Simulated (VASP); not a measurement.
# Si18N23 (a cell with a defect) in VASP: single point with PBEsol

Aim: the single point of Si18N23 (a cell with a defect) with PBEsol.

Program: VASP 6.6.1. These are calculated values, not measurements. Logs are shortened: lines on timing, memory, paths and dates and some standing lists are left out, and cuts for length are marked.

## 1. The cell of the first run

The cell holds a defect, 41 atoms: a = 7.625 Å, b = 7.625 Å, c = 8.731 Å, α = 90.00°, β = 90.00°, γ = 120.00°.

## 2. Single point, PBEsol, collinear spin

Input file INCAR:

```
ALGO = Normal
EDIFF = 1E-6
ENCUT = 520
GGA = PS
GGA_COMPAT = F
ISIF = 2
ISMEAR = -1
ISPIN = 2
LASPH = T
LCHARG = F
LORBIT = 11
LREAL = Auto
LWAVE = F
MAGMOM = 0 0 0 0 0 0 0 0.667 0 0 0 0 0.667 0.667 0 0 0 0 0 0 0 0 0 0 0 0 0 0 0 0 0 0 0 0 0 0 0 0 0 0 0
NBANDS = 124
NELECT = 184.0
NELM = 200
PREC = Accurate
SIGMA = 0.05
```

Input file KPOINTS:

```
k-points
0
Gamma
  1 1 1
```

Input file POSCAR:

```
Si18N23
1.0
    7.6247150000      0.0000000000      0.0000000000
   -3.8123570000      6.6031970000      0.0000000000
    0.0000000000      0.0000000000      8.7312990000
Si N
18 23
Direct
    0.1721350000      0.7725180000      0.0841900000
    0.1771830000      0.7710840000      0.4165060000
    0.1721390000      0.7724240000      0.7488320000
    0.2295350000      0.4042060000      0.0844410000
    0.2282510000      0.4000000000      0.4164850000
    0.2295430000      0.4041990000      0.7485530000
    0.5947100000      0.8250700000      0.0836930000
    0.5918280000      0.8310510000      0.4164920000
    0.5946790000      0.8250800000      0.7493350000
    0.8283740000      0.2312950000      0.2510100000
    0.8283570000      0.2313590000      0.5819740000
    0.8258860000      0.2296440000      0.9165290000
    0.7688250000      0.5934110000      0.2522900000
    0.7689130000      0.5935300000      0.5806640000
    0.7672600000      0.5921650000      0.9165170000
    0.4031100000      0.1737990000      0.2509460000
    0.4030160000      0.1738050000      0.5820380000
    0.4046970000      0.1749950000      0.9165120000
    0.3310430000      0.6676820000      0.0839260000
    0.3356310000      0.6636240000      0.4164790000
    0.3310500000      0.6676330000      0.7490120000
    0.6663550000      0.3326270000      0.2527100000
    0.6663040000      0.3326920000      0.5803680000
    0.6663640000      0.3319570000      0.9164930000
    0.3307950000      0.0324950000      0.0828770000
    0.3344040000      0.0303660000      0.4165140000
    0.3308700000      0.0324760000      0.7501020000
    0.9685180000      0.2992550000      0.0828000000
    0.9699670000      0.3004540000      0.4164990000
    0.9684900000      0.2993250000      0.7502090000
    0.6980740000      0.6676070000      0.0844490000
    0.6981660000      0.6676800000      0.7485510000
    0.6741510000      0.9680400000      0.2506630000
    0.6741400000      0.9680730000      0.5823540000
    0.6681390000      0.9672140000      0.9165060000
    0.0300080000      0.7035390000      0.2532810000
    0.0300560000      0.7034440000      0.5797510000
    0.0295420000      0.7014680000      0.9164980000
    0.3022320000      0.3327570000      0.2499290000
    0.3022110000      0.3328000000      0.5830590000
    0.3010620000      0.3336300000      0.9164890000
```

Potentials or basis: VASP PAW PBE potentials, release 64 (Si, N).

Launch:

```bash
$ cat potpaw_PBE.64/Si/POTCAR potpaw_PBE.64/N/POTCAR > POTCAR
$ mpirun -np 1 vasp_gam > vasp.out
```

OUTCAR:

```text
EDIFF = 1E-6
   ENCUT = 520
   GGA = PS
   ISIF = 2
   ISMEAR = -1
   ISPIN = 2
   LASPH = T
   LORBIT = 11
   LREAL = Auto
   NELECT = 184.0
   NELM = 200
   PREC = Accurate

 ion  position               nearest neighbor table
   1  0.172  0.773  0.084-  25 1.73  38 1.74  36 1.75  19 1.75   2 2.90   3 2.93  16 3.03   7 3.04
                            18 3.04  13 3.05   4 3.05  15 3.05
   2  0.177  0.771  0.417-  26 1.72  37 1.73  36 1.73  20 1.77   1 2.90   3 2.90   8 2.96  17 3.03
                            16 3.03   5 3.04  14 3.06  13 3.06
   3  0.172  0.772  0.749-  27 1.73  38 1.74  37 1.75  21 1.75   2 2.90   1 2.93  17 3.03   9 3.04
                            18 3.04  14 3.05   6 3.05  15 3.05
   4  0.230  0.404  0.084-  39 1.73  28 1.73  41 1.74  19 1.75   5 2.90   6 2.93   7 3.02  10 3.03
                            16 3.05  12 3.05   1 3.05  18 3.05
   5  0.228  0.400  0.416-  29 1.72  40 1.73  39 1.73  20 1.75   4 2.90   6 2.90  10 3.02  11 3.02
                            17 3.02  16 3.02   2 3.04   8 3.06
   6  0.230  0.404  0.749-  40 1.73  30 1.73  41 1.74  21 1.75   5 2.90   4 2.93   9 3.02  11 3.03
                            17 3.05  12 3.05   3 3.05  18 3.05
   7  0.595  0.825  0.084-  31 1.73  35 1.74  33 1.74  19 1.75   8 2.91   9 2.92   4 3.02   1 3.04
                            12 3.05  15 3.06  10 3.06  13 3.07
   8  0.592  0.831  0.416-  33 1.71  34 1.71  20 1.72   7 2.91   9 2.91   2 2.96  10 3.02  11 3.03
                             5 3.06  14 3.10  13 3.10
   9  0.595  0.825  0.749-  32 1.73  35 1.74  34 1.74  21 1.75   8 2.91   7 2.92   6 3.02   3 3.04
[... 40 lines left out ...]
  40  0.302  0.333  0.583-   5 1.73  17 1.73   6 1.73
  41  0.301  0.334  0.916-   6 1.74   4 1.74  18 1.74

  LATTYP: Found a hexagonal cell.
 ALAT       =     7.6247150000
 C/A-ratio  =     1.1451311951

  Lattice vectors:

 A1 = (   7.6247150000,   0.0000000000,   0.0000000000)
 A2 = (  -3.8123570000,   6.6031970000,   0.0000000000)
 A3 = (   0.0000000000,   0.0000000000,   8.7312990000)

Analysis of symmetry for initial positions (statically):
=====================================================================
 Subroutine PRICEL returns:
 Original cell was already a primitive cell.

 Routine SETGRP: Setting up the symmetry group for a
 hexagonal supercell.

 Subroutine GETGRP returns: Found  1 space group operations
 (whereof  1 operations were pure point group operations)
 out of a pool of 24 trial point group operations.

The static configuration has the point symmetry C_1 .

Analysis of symmetry for dynamics (positions and initial velocities):
=====================================================================
 Subroutine PRICEL returns:
 Original cell was already a primitive cell.

[... 219 lines left out ...]
  free energy    TOTEN  =      -367.06920313 eV

  energy without entropy =     -366.88701943  energy(sigma->0) =     -366.97811128

 E-fermi :   6.0958     XC(G=0): -10.8081

 val. band max:        6.0907093200   @ k =   0.0000   0.0000   0.0000
 cond. band min:       9.1430326943   @ k =   0.0000   0.0000   0.0000
 fundamental gap:      3.0523233744
 Fermi energy:         6.0958485284

 spin component 1

 k-point     1 :       0.0000    0.0000    0.0000
  band No.  band energies     occupation
      1     -11.6140      1.00000
      2     -10.4313      1.00000
      3     -10.3888      1.00000
      4     -10.2471      1.00000
      5     -10.0765      1.00000
      6      -9.6205      1.00000
[... 96 lines left out ...]
    103      11.6111      0.00000
    104      11.6558      0.00000
 Fermi energy:         6.0958485284

 spin component 2

 k-point     1 :       0.0000    0.0000    0.0000
  band No.  band energies     occupation
      1     -11.6138      1.00000
      2     -10.4310      1.00000
      3     -10.3884      1.00000
      4     -10.2478      1.00000
      5     -10.0775      1.00000
      6      -9.6175      1.00000
[... 96 lines left out ...]
    103      11.6112      0.00000
    104      11.6557      0.00000
 [bands above 104 left out]

------------------------ aborting loop because EDIFF is reached ----------------------------------------

  FORCE on cell =-STRESS in cart. coord.  units (eV):
  Direction    XX          YY          ZZ          XY          YZ          ZX
  --------------------------------------------------------------------------------------
  -------------------------------------------------------------------------------------
  Total      -37.4765205    -33.5859216    -28.7227957      3.0305355      0.0032784      0.0022220
  in kB     -136.5881787   -122.4083720   -104.6840611     11.0451909      0.0119485      0.0080986
  external PRESSURE =    -121.2268706 kB  Pullay stress =       0.0000000 kB

 VOLUME and BASIS-vectors are now :
 -----------------------------------------------------------------------------
  energy-cutoff  :      520.00
  volume of cell :      439.60
      direct lattice vectors                 reciprocal lattice vectors
     7.624715000  0.000000000  0.000000000     0.131152443  0.075720887  0.000000000
    -3.812357000  6.603197000  0.000000000     0.000000000  0.151441794  0.000000000
     0.000000000  0.000000000  8.731299000     0.000000000  0.000000000  0.114530495

 POSITION                                       TOTAL-FORCE (eV/Angst)
 -----------------------------------------------------------------------------------
     -1.63263      5.10109      0.73509         0.100879     -0.096427     -0.137638
     -1.58868      5.09162      3.63664         0.048773     -0.021709     -0.000417
     -1.63225      5.10047      6.53828         0.100218     -0.081175      0.134756
      0.20916      2.66905      0.73728         0.009092      0.171075     -0.204248
      0.21541      2.64128      3.63646        -0.076309      0.113525     -0.000163
      0.20925      2.66901      6.53584        -0.002501      0.165770      0.204129
[... 33 lines left out ...]
      1.03552      2.19754      5.09086        -0.022944     -0.004728     -0.038744
      1.02360      2.20302      8.00214         0.011895     -0.046684      0.001287
 -----------------------------------------------------------------------------------
    total drift:                               -0.001752      0.006392     -0.004916

  FREE ENERGIE OF THE ION-ELECTRON SYSTEM (eV)
  ---------------------------------------------------
  free  energy   TOTEN  =      -367.0692031270 eV

  energy  without entropy=     -366.8870194274  energy(sigma->0) =     -366.97811128

 total charge

# of ion       s       p       d       tot
------------------------------------------
    1        0.667   0.950   0.000   1.617
    2        0.665   0.968   0.000   1.632
    3        0.667   0.950   0.000   1.617
    4        0.669   0.957   0.000   1.625
    5        0.671   0.969   0.000   1.640
    6        0.669   0.957   0.000   1.625
[... 33 lines left out ...]
   40        1.209   2.714   0.000   3.923
   41        1.211   2.684   0.000   3.895
--------------------------------------------------
tot         40.037  78.840   0.000 118.877

 magnetization (x)

# of ion       s       p       d       tot
------------------------------------------
    1        0.000   0.000   0.000   0.000
    2        0.000  -0.000   0.000  -0.000
    3        0.000   0.000   0.000   0.000
    4        0.000   0.000   0.000   0.000
    5        0.000  -0.000   0.000   0.000
    6        0.000   0.000   0.000   0.000
[... 33 lines left out ...]
   40       -0.000   0.000   0.000  -0.000
   41       -0.000  -0.003   0.000  -0.003
--------------------------------------------------
tot         -0.000   0.005   0.000   0.004
```

OSZICAR:

```text
N       E                     dE             d eps       ncg     rms          rms(c)
DAV:   1     0.151852267086E+04    0.15185E+04   -0.10119E+05   504   0.145E+03
DAV:   2    -0.219655463657E+03   -0.17382E+04   -0.16405E+04   720   0.336E+02
[... 21 lines left out ...]
DAV:  24    -0.367069185779E+03    0.19493E-03   -0.21762E-03   624   0.680E-02    0.123E-01
DAV:  25    -0.367069213632E+03   -0.27854E-04   -0.21401E-04   568   0.308E-02    0.102E-01
DAV:  26    -0.367069209319E+03    0.43130E-05   -0.26482E-05   616   0.128E-02    0.906E-02
DAV:  27    -0.367069204348E+03    0.49718E-05   -0.21107E-05   608   0.112E-02    0.732E-02
DAV:  28    -0.367069202554E+03    0.17937E-05   -0.69236E-06   624   0.680E-03    0.605E-02
DAV:  29    -0.367069203127E+03   -0.57309E-06   -0.41910E-07   344   0.244E-03
   1 F= -.36706920E+03 E0= -.36697811E+03  d E =-.182184E+00  mag=     0.0064
```

stdout:

```text
POSCAR found type information on POSCAR SiN
 POSCAR found :  2 types and      41 ions
 scaLAPACK will be used
 -----------------------------------------------------------------------------
|                                                                             |
|                                                                             |
|     You enforced a specific xc type in the INCAR file but a different       |
|     I HOPE YOU KNOW WHAT YOU ARE DOING!                                     |
|                                                                             |
 -----------------------------------------------------------------------------

 LDA part: xc-table for (Slater+PW92), standard interpolation
 POSCAR, INCAR and KPOINTS ok, starting setup
 FFT: planning ... GRIDC
 FFT: planning ... GRID_SOFT
 FFT: planning ... GRID
 WAVECAR not read
 entering main loop
 the old and the new charge density differ
 old charge density:   187.00000 new  184.00000
    0.490E+01
```

Run time: 11 min. Hardware: 1 thread of Intel Xeon 8481C, shared host; peak memory 0.73 GiB.

Results:

```yaml
Free_energy: -367.0692 eV
Largest_force: 0.267 eV/Å
Net_moment: 0.01 μB per cell
Valence_electrons_inside_the_program's_atomic_spheres: Si 1.62, 1.63, 1.64, 1.60, 1.57 (each value once); N 3.87, 3.89, 3.88, 3.90, 3.91, 3.93, 3.94, 3.92 (each value once)
```

Forces in eV/Å, atoms in the order of the input:
```
Si   0.101 -0.096 -0.138
Si   0.049 -0.022  0.000
Si   0.100 -0.081  0.135
Si   0.009  0.171 -0.204
Si  -0.076  0.114  0.000
Si  -0.003  0.166  0.204
Si  -0.136 -0.068 -0.140
Si  -0.005 -0.083  0.009
Si  -0.123 -0.069  0.129
Si  -0.061  0.044 -0.046
Si  -0.063  0.039  0.056
Si   0.005 -0.140 -0.010
Si  -0.059 -0.030 -0.002
Si  -0.066 -0.039  0.013
Si   0.107  0.111 -0.010
Si   0.127 -0.032 -0.052
Si   0.139 -0.031  0.063
Si  -0.143  0.052 -0.011
N    0.007 -0.013  0.061
N    0.011 -0.033 -0.001
N    0.007 -0.009 -0.055
N   -0.001 -0.030  0.030
N    0.003 -0.032 -0.037
N    0.016 -0.017  0.003
N   -0.013  0.077  0.102
N   -0.034  0.023 -0.005
N   -0.020  0.073 -0.094
N   -0.041 -0.029  0.104
N    0.029 -0.011 -0.001
N   -0.035 -0.030 -0.102
N    0.049 -0.043  0.085
N    0.043 -0.041 -0.084
N    0.018  0.013 -0.004
N    0.018  0.012 -0.001
N    0.029  0.045  0.003
N    0.039  0.037  0.027
N    0.036  0.039 -0.033
N   -0.026  0.015  0.003
N   -0.025  0.001  0.039
N   -0.023 -0.005 -0.039
N    0.012 -0.047  0.001
```

Levels at points of the mesh, in eV from the Fermi level:
Spin up:
```tsv
k point	band 89	band 90	band 91	band 92	band 93	band 94	band 95	band 96	band 97	band 98
(0.00, 0.00, 0.00)	-0.28	-0.27	-0.09	-0.02	-0.01	3.05	3.13	4.67	4.86	5.18
```
Spin down:
| k point | band 89 | band 90 | band 91 | band 92 | band 93 | band 94 | band 95 | band 96 | band 97 | band 98 |
| --- | --- | --- | --- | --- | --- | --- | --- | --- | --- | --- |
| (0.00, 0.00, 0.00) | -0.27 | -0.27 | -0.09 | -0.02 | -0.01 | 3.05 | 3.13 | 4.67 | 4.86 | 5.18 |

Caveat: the k points lie up to 0.95 Å⁻¹ apart, too coarse for converged energies, forces and pressures; the cell carries a net charge on a neutralising background, which shifts energy and pressure; the cell is charged against a uniform background, so pressure and absolute levels hang on convention; the PAW data sets were made with another functional, which shifts forces and pressure a little.
